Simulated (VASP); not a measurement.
# Si12N16O (a cell with a defect) in VASP: notebook

Runs on Si12N16O (a cell with a defect). Level: PBE. Tasks: single point.

Program: VASP 6.6.1. These are calculated values, not measurements. Logs are shortened: lines on timing, memory, paths and dates and some standing lists are left out, and cuts for length are marked.

### Step 1. The cell of the first run

The cell holds a defect, 29 atoms: a = 7.663 Å, b = 7.663 Å, c = 5.852 Å, α = 90.00°, β = 90.00°, γ = 120.00°.

### Step 2. Single point, PBE

Contents of INCAR:

```
  PREC = Accurate
  ENCUT = 520
  EDIFF = 1E-6
  ISMEAR = -1
  SIGMA = 0.01
  LREAL = Auto
  LASPH = T
  NELM = 80
  ALGO = Normal
  ISIF = 2
  LWAVE = F
  LCHARG = T
  GGA = PE
  LELF = T
  LVHAR = T
  NELECT = 136.0
  NBANDS = 87
```

Contents of KPOINTS:

```
Automatic mesh
0
Gamma
  1 1 1
  0.25 0.25 0.25
```

Contents of POSCAR:

```
Si12N16O
1.0
    7.6633883300      0.0000000000      0.0000000000
   -3.8316941700      6.6366889800      0.0000000000
    0.0000000000      0.0000000000      5.8522780000
Si N O
12 16 1
Direct
    0.2363941774      0.8280805408      0.3715233624
    0.4059641090      0.2327246319      0.1261970125
    0.8255843303      0.5881182638      0.1354862158
    0.1708794826      0.3995002641      0.3762256338
    0.5873767443      0.7642170690      0.3717116651
    0.7652947494      0.1700923463      0.1265228685
    0.2233400012      0.8291690354      0.8702635111
    0.4178559492      0.2351329111      0.6278483353
    0.8758982256      0.7020842794      0.6496190031
    0.1720933359      0.4062962734      0.8732103977
    0.5887612860      0.7680736607      0.8727722777
    0.7616136821      0.1794846803      0.6275626346
    0.3276538675      0.6610091287      0.3630119758
    0.6642442013      0.3289994463      0.1382106250
    0.9731597863      0.6814075533      0.3806013658
    0.3034040610      0.9726092362      0.1220112920
    0.6672076174      0.6954714940      0.1229869805
    0.3264555506      0.2944915764      0.3772807785
    0.0284953604      0.3220611974      0.1258415954
    0.7024889890      0.0262899166      0.3751041902
    0.3295717656      0.6674873590      0.8755930597
    0.6694868905      0.3375574788      0.6313180953
    0.9704203570      0.6335594470      0.8950851275
    0.3308496163      0.9702306405      0.6181775712
    0.6369313578      0.6780920446      0.6212772189
    0.3341677750      0.3047073633      0.8771502311
    0.0290845323      0.3303685025      0.6235819624
    0.6947528616      0.0286685124      0.8778180052
   -0.0012979151     -0.0632598576     -0.2730582860
```

Potentials or basis: VASP PAW PBE potentials, release 64 (Si, N, O).

Command:

```bash
> cat potpaw_PBE.64/Si/POTCAR potpaw_PBE.64/N/POTCAR potpaw_PBE.64/O/POTCAR > POTCAR
> mpirun -np 1 vasp_std > vasp.out
```

OUTCAR:

```text
PREC = Accurate
   ENCUT = 520
   EDIFF = 1E-6
   ISMEAR = -1
   LREAL = Auto
   LASPH = T
   NELM = 80
   ISIF = 2
   GGA = PE
   NELECT = 136.0

 ion  position               nearest neighbor table
   1  0.236  0.828  0.372-  24 1.73  13 1.74  16 1.75  15 1.75   7 2.92   9 2.92   7 2.94   5 2.96
                             2 3.06   4 3.06   3 3.07   8 3.09
   2  0.406  0.233  0.126-  14 1.73  16 1.74  26 1.74  18 1.74   8 2.92   8 2.94   3 3.00   6 3.02
                             4 3.05   1 3.06   7 3.07  10 3.09
   3  0.826  0.588  0.135-  23 1.72  14 1.74  15 1.74  17 1.78   9 2.94   6 3.00   2 3.00   1 3.07
                             7 3.08   5 3.09   9 3.10
   4  0.171  0.400  0.376-  27 1.73  18 1.74  19 1.74  13 1.75  10 2.91  10 2.94   5 3.01   2 3.05
                             1 3.06   6 3.07  12 3.09   8 3.12
   5  0.587  0.764  0.372-  25 1.72  13 1.74  20 1.74  17 1.76  11 2.92  11 2.93   1 2.96   9 2.97
                             4 3.01   6 3.06   3 3.09  12 3.15
   6  0.765  0.170  0.127-  28 1.73  14 1.74  20 1.74  19 1.75  12 2.92  12 2.93   3 3.00   2 3.02
                             5 3.06  11 3.06   4 3.07  10 3.09
   7  0.223  0.829  0.870-  16 1.76  23 1.77  24 1.77  21 1.79  29 2.40   9 2.67   1 2.92   1 2.94
                             8 3.05  11 3.06  10 3.06   2 3.07   3 3.08
   8  0.418  0.235  0.628-  22 1.68  26 1.78  18 1.78  24 1.79  12 2.87   2 2.92   2 2.94   7 3.05
                             1 3.09   4 3.12  10 3.13
   9  0.876  0.702  0.650-  29 1.62  25 1.75  15 1.78  23 1.80  22 2.43   7 2.67  11 2.81   1 2.92
                             3 2.94   5 2.97   3 3.10
  10  0.172  0.406  0.873-  27 1.74  21 1.75  19 1.76  26 1.77   4 2.91   4 2.94  11 3.00   7 3.06
                            12 3.08   6 3.09   2 3.09   8 3.13
  11  0.589  0.768  0.873-  21 1.73  28 1.74  25 1.74  17 1.77   9 2.81   5 2.92   5 2.93  10 3.00
                             6 3.06   7 3.06  12 3.09
  12  0.762  0.179  0.628-  22 1.68  28 1.78  27 1.78  20 1.80   8 2.87   6 2.92   6 2.93  10 3.08
                             4 3.09  11 3.09   5 3.15
  13  0.328  0.661  0.363-   5 1.74   1 1.74   4 1.75
  14  0.664  0.329  0.138-   2 1.73   3 1.74   6 1.74
  15  0.973  0.681  0.381-   3 1.74   1 1.75   9 1.78
  16  0.303  0.973  0.122-   2 1.74   1 1.75   7 1.76
  17  0.667  0.695  0.123-   5 1.76  11 1.77   3 1.78
  18  0.326  0.294  0.377-   4 1.74   2 1.74   8 1.78
[... 8 lines left out ...]
  27  0.029  0.330  0.624-   4 1.73  10 1.74  12 1.78
  28  0.695  0.029  0.878-   6 1.73  11 1.74  12 1.78
  29  0.999  0.937  0.727-   9 1.62   7 2.40

  LATTYP: Found a hexagonal cell.
 ALAT       =     7.6633883300
 C/A-ratio  =     0.7636671597

  Lattice vectors:

 A1 = (   7.6633883300,   0.0000000000,   0.0000000000)
 A2 = (  -3.8316941700,   6.6366889800,   0.0000000000)
 A3 = (   0.0000000000,   0.0000000000,   5.8522780000)

Analysis of symmetry for initial positions (statically):
=====================================================================
 Subroutine PRICEL returns:
 Original cell was already a primitive cell.

 Routine SETGRP: Setting up the symmetry group for a
 hexagonal supercell.

 Subroutine GETGRP returns: Found  1 space group operations
 (whereof  1 operations were pure point group operations)
 out of a pool of 24 trial point group operations.

The static configuration has the point symmetry C_1 .

Analysis of symmetry for dynamics (positions and initial velocities):
=====================================================================
 Subroutine PRICEL returns:
 Original cell was already a primitive cell.

 Routine SETGRP: Setting up the symmetry group for a
 hexagonal supercell.

 Subroutine GETGRP returns: Found  1 space group operations
 (whereof  1 operations were pure point group operations)
 out of a pool of 24 trial point group operations.

The dynamic configuration has the point symmetry C_1 .

 Subroutine INISYM returns: Found  1 space group operations
 (whereof  1 operations are pure point group operations),
 and found     1 'primitive' translations

----------------------------------------------------------------------------------------

                                     Primitive cell

  volume of cell :     297.6441

  direct lattice vectors                    reciprocal lattice vectors
[... 44 lines left out ...]
                 5           5
                 6           6
[... 21 lines left out ...]
                28          28
                29          29

----------------------------------------------------------------------------------------

 KPOINTS: Automatic mesh

Automatic generation of k-mesh.
 Grid dimensions read from file:
 generate k-points for:    1    1    1

 Generating k-lattice:

  Cartesian coordinates                     Fractional coordinates (reciprocal lattice)
     0.130490582  0.075338772  0.000000000     1.000000000  0.000000000  0.000000000
     0.000000000  0.150677545  0.000000000     0.000000000  1.000000000  0.000000000
     0.000000000  0.000000000  0.170873632     0.000000000  0.000000000  1.000000000

  Length of vectors
     0.150677545  0.150677545  0.170873632

  Shift w.r.t. Gamma in fractional coordinates (k-lattice)
     0.250000000  0.250000000  0.250000000

 Subroutine IBZKPT returns following result:
 ===========================================

 Found      6 irreducible k-points:

 Following reciprocal coordinates:
            Coordinates               Weight
  0.250000  0.250000  0.250000      2.000000
 -0.250000  0.500000  0.250000      2.000000
  0.500000  0.250000  0.250000      2.000000
 -0.250000 -0.250000  0.250000      2.000000
  0.250000  0.500000  0.250000      2.000000
  0.500000 -0.250000  0.250000      2.000000
   k-points           NKPTS =      6   k-points in BZ     NKDIM =      6   number of bands    NBANDS=     87
   number of dos      NEDOS =    301   number of ions     NIONS =     29
   total plane-waves  NPLWV = 172800
   dimension x,y,z NGX =    60 NGY =   60 NGZ =   48
   dimension x,y,z NGXF=   120 NGYF=  120 NGZF=   96
   ions per type =              12  16   1
   NGX,Y,Z   is equivalent  to a cutoff of  13.02, 13.02, 13.64 a.u.
   NGXF,Y,Z  is equivalent  to a cutoff of  26.03, 26.03, 27.27 a.u.
 SYSTEM =  unknown system
   PREC   = accura    normal or accurate (medium, high low for compatibility)
   ISTART =      0    job   : 0-new  1-cont  2-samecut
   ICHARG =      2    charge: 1-file 2-atom 10-const
   ISPIN  =      1    spin polarized calculation?
   LNONCOLLINEAR =      F non collinear calculations
   LSORBIT =      F    spin-orbit coupling
   LASPH  =      T    aspherical Exc in radial PAW
   ENCUT  =  520.0 eV  38.22 Ry    6.18 a.u.  14.25 14.25 10.88*2*pi/ulx,y,z
   NELM   =     80;   NELMIN=  2; NELMDL= -5     # of ELM steps
   EDIFF  = 0.1E-05   stopping-criterion for ELM
   LREAL  =      T    real-space projection
   EDIFFG = 0.1E-04   stopping-criterion for IOM
   NSW    =      0    number of steps for IOM
   IBRION =     -1    ionic relax: 0-MD 1-quasi-New 2-CG
   NFREE  =      0    steps in history (QN), initial steepest desc. (CG)
   ISIF   =      2    stress and relaxation
   ISYM   =      2    0-nonsym 1-usesym 2-fastsym
   POTIM  = 0.5000    time-step for ionic-motion
   TEBEG  =    0.0;   TEEND  =   0.0 temperature during run
   PSTRESS=    0.0 pullay stress
   NELECT =     136.0000    total number of electrons
   NUPDOWN=      -1.0000    fix difference up-down
   EMIN   =  10.00;   EMAX   =-10.00  energy-range for DOS
   EFERMI =   0.00;   METHOD = LEGACY
   ISMEAR =    -1;   SIGMA  =   0.01  broadening in eV -4-tet -1-fermi 0-gaus
   EFERMI_NEDOS =   21; number of points for ismear=-14 and -15
   IALGO  =     38    algorithm
   IMIX   =      4    mixing-type and parameters
     AMIX     =   0.40;   BMIX     =  1.00
     AMIX_MAG =   1.60;   BMIX_MAG =  1.00
  volume/ion in A,a.u.               =      10.26        69.26
  Fermi-wavevector in a.u.,A,eV,Ry     =   1.260923  2.382800 21.632283  1.589928
  Thomas-Fermi vector in A             =   2.394409
   LORBIT       =      0    0 simple, 1 ext, 2 COOP (PROOUT), +10 PAW based schemes
   GGA     = PE    functional components
   LHFCALC =     F    Hartree Fock is set to
   AEXX    =    0.0000 exact exchange contribution
   IVDW    =     0    specifies the selected vdW correction
   LEPSILON=     F    determine dielectric tensor
   LRPA    =     F    only Hartree local field effects (RPA)
 non-spin polarized calculation
  energy-cutoff  :      520.00
  volume of cell :      297.64
 maximum number of plane-waves:      8005
 NGX is ok and might be reduce to    60
   NGX = 29   NGY = 29   NGZ = 21

 number of electron     136.0000002 magnetization

 Free energy of the ion-electron system (eV)
  ---------------------------------------------------
  ext. energy  EPLUGINS =         0.00000000
  ---------------------------------------------------
  free energy    TOTEN  =      -216.61100889 eV

  energy without entropy =     -216.61100889  energy(sigma->0) =     -216.61100889

 E-fermi :   7.5371     XC(G=0): -11.0331

 val. band max:        7.2641087342   @ k =  -0.2500   0.5000   0.2500
 cond. band min:      11.2472208671   @ k =  -0.2500  -0.2500   0.2500
 fundamental gap:      3.9831121328
 Fermi energy:         7.5370695091

 k-point     1 :       0.2500    0.2500    0.2500
  band No.  band energies     occupation
      1     -11.0765      2.00000
      2     -10.6232      2.00000
      3     -10.4933      2.00000
      4      -9.8281      2.00000
      5      -9.5794      2.00000
      6      -9.3169      2.00000
[... 487 lines left out ...]
     79      12.9021      0.00000
     80      13.1626      0.00000
 [bands above 80 left out]

------------------------ aborting loop because EDIFF is reached ----------------------------------------

  FORCE on cell =-STRESS in cart. coord.  units (eV):
  Direction    XX          YY          ZZ          XY          YZ          ZX
  --------------------------------------------------------------------------------------
  -------------------------------------------------------------------------------------
  Total       29.2494380     24.3654176     19.2226633      2.7523178     -1.4475504     -0.9239843
  in kB      157.4457208    131.1557076    103.4729649     14.8153498     -7.7919656     -4.9736812
  external PRESSURE =     130.6914644 kB  Pullay stress =       0.0000000 kB

 VOLUME and BASIS-vectors are now :
 -----------------------------------------------------------------------------
  energy-cutoff  :      520.00
  volume of cell :      297.64
      direct lattice vectors                 reciprocal lattice vectors
     7.663388330  0.000000000  0.000000000     0.130490582  0.075338772  0.000000000
    -3.831694170  6.636688980  0.000000000     0.000000000  0.150677545  0.000000000
     0.000000000  0.000000000  5.852278000     0.000000000  0.000000000  0.170873632

 POSITION                                       TOTAL-FORCE (eV/Angst)
 -----------------------------------------------------------------------------------
     -1.36137      5.49571      2.17426        -0.111667     -0.119103      0.019319
      2.21933      1.54452      0.73854        -0.024545      0.089970     -0.014072
      4.07328      3.90316      0.79290         0.001826     -0.019988      0.025950
     -0.22125      2.65136      2.20178        -0.019620     -0.003123      0.016548
      1.57305      5.07187      2.17536         0.022240     -0.090986      0.027610
      5.21301      1.12885      0.74045         0.089840      0.097136     -0.007027
[... 21 lines left out ...]
      5.21431      0.19026      5.13723        -0.029801      0.109376      0.031354
      4.06414      6.21685      4.25427         0.021065      0.088170      0.051803
 -----------------------------------------------------------------------------------
    total drift:                               -0.005837     -0.006001     -0.000521

  FREE ENERGIE OF THE ION-ELECTRON SYSTEM (eV)
  ---------------------------------------------------
  free  energy   TOTEN  =      -216.6110088889 eV

  energy  without entropy=     -216.6110088889  energy(sigma->0) =     -216.61100889
```

Wall time 11 min (1 thread of Intel Xeon 8259CL, shared host); peak memory 0.47 GiB.

What came out:

```
Free energy   : -216.6110 eV
Largest force : 0.179 eV/Å
```

Forces in eV/Å, atoms in the order of the input:
```
Si  -0.112 -0.119  0.019
Si  -0.025  0.090 -0.014
Si   0.002 -0.020  0.026
Si  -0.020 -0.003  0.017
Si   0.022 -0.091  0.028
Si   0.090  0.097 -0.007
Si  -0.094 -0.123  0.035
Si  -0.074  0.096 -0.028
Si   0.105 -0.094 -0.034
Si  -0.043  0.019 -0.017
Si   0.044 -0.061  0.035
Si   0.152  0.075 -0.056
N   -0.021  0.016  0.071
N    0.022 -0.008 -0.051
N    0.102  0.105 -0.055
N    0.015 -0.051 -0.035
N   -0.016 -0.011  0.032
N    0.043  0.007 -0.044
N   -0.092 -0.073  0.037
N   -0.062  0.059  0.031
N   -0.040  0.006  0.081
N    0.024  0.004 -0.096
N    0.079  0.079 -0.084
N   -0.011 -0.115 -0.009
N   -0.048  0.031 -0.034
N    0.034 -0.027  0.008
N   -0.070 -0.085  0.064
N   -0.030  0.109  0.031
O    0.021  0.088  0.052
```

Levels at points of the mesh, in eV from the Fermi level:
| k point | band 66 | band 67 | band 68 | band 69 | band 70 | band 71 |
| --- | --- | --- | --- | --- | --- | --- |
| (0.25, 0.25, 0.25) | -0.81 | -0.51 | -0.33 | 3.76 | 4.17 | 4.44 |

Caveat: the cell carries a net charge on a neutralising background, which shifts energy and pressure; the cell is charged against a uniform background, so pressure and absolute levels hang on convention.

### Step 3. Single point, PBE

Contents of INCAR:

```
PREC = Accurate ; ENCUT = 520
EDIFF = 1E-6 ; ISMEAR = -1
SIGMA = 0.01 ; LREAL = Auto
LASPH = True ; NELM = 100
ALGO = Normal ; ISIF = 2
LWAVE = False ; LCHARG = False
GGA = PE ; NBANDS = 87
NELECT = 136.0
```

KPOINTS is that of step 2.

Contents of POSCAR:

```
Si12N16O
1.0
    7.6633883300      0.0000000000      0.0000000000
   -3.8316941700      6.6366889800      0.0000000000
    0.0000000000      0.0000000000      5.8522780000
Si N O
12 16 1
Direct
    0.2360219860      0.8332432056      0.3771649262
    0.4077412486      0.2330458764      0.1245111733
    0.8355610492      0.5967088426      0.1323925487
    0.1752384227      0.4053408270      0.3723555169
    0.5855114508      0.7597377269      0.3600240795
    0.7684182656      0.1755412983      0.1257033586
    0.2475664765      0.8258328839      0.8764352958
    0.4210953928      0.2488070490      0.6263870240
    0.8407164830      0.6430283252      0.6431915914
    0.1848168396      0.4203493652      0.8729966348
    0.6455257037      0.7905686127      0.8446580972
    0.7713672920      0.1852530688      0.6266877616
    0.3270060025      0.6669527551      0.3569485250
    0.6690972149      0.3361992715      0.1374357131
    0.9752614063      0.6825442647      0.3838539454
    0.3074073874      0.9739953190      0.1254027919
    0.6764346631      0.7009968395      0.1162234603
    0.3211183217      0.2891779328      0.3716402399
    0.0326377218      0.3272652985      0.1229336679
    0.7019501977      0.0287298381      0.3764088104
    0.3567514628      0.6767385082      0.8687992949
    0.6800223301      0.3505168024      0.6317726191
    0.9875987529      0.6412875476      0.8928665043
    0.3125720854      0.9782177558      0.6270804292
    0.6044904024      0.6353645640      0.5928992095
    0.3303524430      0.2999506239      0.8777607626
    0.0363449067      0.3347068104      0.6230768600
    0.6893839783      0.0401483331      0.8746843537
   -0.1039413687     -0.1188226542     -0.2490110689
```

Potentials or basis: VASP PAW PBE potentials, release 64 (Si, N, O).

Command:

```bash
> cat potpaw_PBE.64/Si/POTCAR potpaw_PBE.64/N/POTCAR potpaw_PBE.64/O/POTCAR > POTCAR
> mpirun -np 1 vasp_std > vasp.out
```

Run time: 10 min. Hardware: 1 thread of Intel Xeon 8259CL, shared host; peak memory 0.46 GiB.

The run converged. Its results:

```yaml
Free_energy: -217.0817 eV
Largest_force: 0.171 eV/Å
```

Forces on the atoms (eV/Å):
```
Si  -0.095 -0.127  0.004
Si  -0.012  0.098 -0.030
Si   0.004 -0.011  0.040
Si  -0.035  0.019  0.030
Si   0.022 -0.091  0.027
Si   0.074  0.091 -0.025
Si  -0.102 -0.108  0.059
Si  -0.033  0.072 -0.025
Si   0.105 -0.038 -0.034
Si  -0.008 -0.003 -0.018
Si   0.004 -0.079  0.050
Si   0.122  0.089 -0.049
N   -0.059  0.020  0.067
N   -0.008 -0.009 -0.042
N    0.084  0.102 -0.037
N    0.039 -0.048 -0.043
N   -0.014 -0.007 -0.001
N    0.032  0.010 -0.026
N   -0.090 -0.097  0.028
N   -0.052  0.057  0.007
N   -0.038 -0.021  0.083
N    0.018 -0.013 -0.090
N    0.120  0.099 -0.072
N    0.019 -0.095 -0.023
N   -0.057  0.048 -0.034
N    0.019 -0.013  0.015
N   -0.050 -0.083  0.051
N   -0.013  0.118  0.050
O    0.003  0.020  0.038
```

Levels at points of the mesh, in eV from the Fermi level:
| k point | band 66 | band 67 | band 68 | band 69 | band 70 | band 71 |
| --- | --- | --- | --- | --- | --- | --- |
| (0.25, 0.25, 0.25) | -1.11 | -0.93 | -0.35 | 3.85 | 4.19 | 4.26 |

Caveat: the cell carries a net charge on a neutralising background, which shifts energy and pressure; the cell is charged against a uniform background, so pressure and absolute levels hang on convention.
